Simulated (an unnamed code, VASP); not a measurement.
## One calculation of Cu, two programs

The input INCAR:

```
SYSTEM = Cu
PREC     = Accurate       ! precision mode
ENCUT    = 520            ! plane-wave cutoff, eV
EDIFF    = 1E-6           ! SCF threshold, eV
ISMEAR   = 1              ! smearing method
SIGMA    = 0.1            ! smearing width, eV
LREAL    = .False.        ! projectors in reciprocal space
LASPH    = .True.         ! aspherical terms in the spheres
NELM     = 120            ! most SCF steps
ALGO     = Normal         ! electronic algorithm
ISIF     = 2              ! what is computed and relaxed
LWAVE    = .False.        ! write WAVECAR
LCHARG   = .False.        ! write CHGCAR
LDIPOL   = .True.       
IDIPOL   = 3            
DIPOL    = 0.5 0.5 0.500
GGA      = PS             ! functional
NBANDS   = 48             ! bands
GGA_COMPAT= .False.      
NELMDL   = -8
```

The input KPOINTS:

```
regular mesh
0
Gamma
  15 15 1
  0 0 0
```

POSCAR

```
Cu
1.0
    2.5195283580      0.0000000000      0.0000000000
    1.2597641790      2.1819755640      0.0000000000
    0.0000000000      0.0000000000     36.3431177410
Cu
7
Direct
    0.0000000000      0.0000000000      0.3301863116
    0.3333333333      0.3333333333      0.3867908744
    0.6666666667      0.6666666667      0.4433954372
    0.0000000000      0.0000000000      0.5000000000
    0.3333333333      0.3333333333      0.5566045628
    0.6666666667      0.6666666667      0.6132091256
    0.0000000000      0.0000000000      0.6698136884
```

Input for the unnamed code:

```yaml
crystal:
  lattice:
    - [2.519528358, 0.0, 0.0]
    - [1.259764179, 2.181975564, 0.0]
    - [0.0, 0.0, 36.343117741]
  atoms:
    - { symbol: Cu, position: [0.0, 0.0, 0.3301863116] }
    - { symbol: Cu, position: [0.3333333333, 0.3333333333, 0.3867908744] }
    - { symbol: Cu, position: [0.6666666667, 0.6666666667, 0.4433954372] }
    - { symbol: Cu, position: [0.0, 0.0, 0.5] }
    - { symbol: Cu, position: [0.3333333333, 0.3333333333, 0.5566045628] }
    - { symbol: Cu, position: [0.6666666667, 0.6666666667, 0.6132091256] }
    - { symbol: Cu, position: [0.0, 0.0, 0.6698136884] }
kpoints:
  mp_grid: { grid: [15, 15, 1] }
scf:
  occupations: { method: cold, width: 0.1 }
hamiltonian:
  xc: pbesol
  pseudopotentials: { kind: paw, paw: { folder: soft_1 } }
output:
  forces: true
  stress: false
  populations: false
efield:
  axis: 3
  dipole_correction: true
```

Alike in both runs: task single point; functional PBEsol; k mesh 15 × 15 × 1; no spin polarisation.

|  | VASP | unnamed code |
| --- | --- | --- |
| version | VASP 6.6.1 | unnamed code |
| potentials or method | VASP PAW PBE potentials, release 64 (Cu) | plane-wave PAW, scalar-relativistic |
| plane-wave cutoff (eV) | 520 | 420 |
| occupations | methfessel-paxton of order 1, width 0.1 eV | cold, width 0.1 eV |
| valence electrons in the cell | 77 | 133 |

|  | VASP | unnamed code | unnamed code less VASP |
| --- | --- | --- | --- |
| rms of the force components (eV/Å) | 0.029 | 0.034 | +0.0052 |

VASP's potentials were made for PBE, not for PBEsol, and the unnamed code warns of the same on its side. Atom by atom the forces differ by 0.010 eV/Å (rms over components). VASP's potentials hold 77 valence electrons a cell and the unnamed code's 133, so a difference there can come from the potentials and not from the codes.

How long it took:

|  | unnamed code | VASP |
| --- | --- | --- |
| wall time | 36 s | not given |
| run on | 2 threads | 1 core |
| processor | Intel Xeon at 2.6 GHz (Ice Lake) | virtual AMD Turin |
| launch command | `dft run input.yaml --threads 2 --pin off --max-ram 4096MiB --backend cpu --events-out ev --progress --plain --runs-dir out` | `mpirun -np 1 vasp_std > vasp.out` |

Each run was timed once on a host shared with other jobs, which can slow it. A time includes anything else that the run computed. The unnamed code was a development build. These times show the scale of the cost.
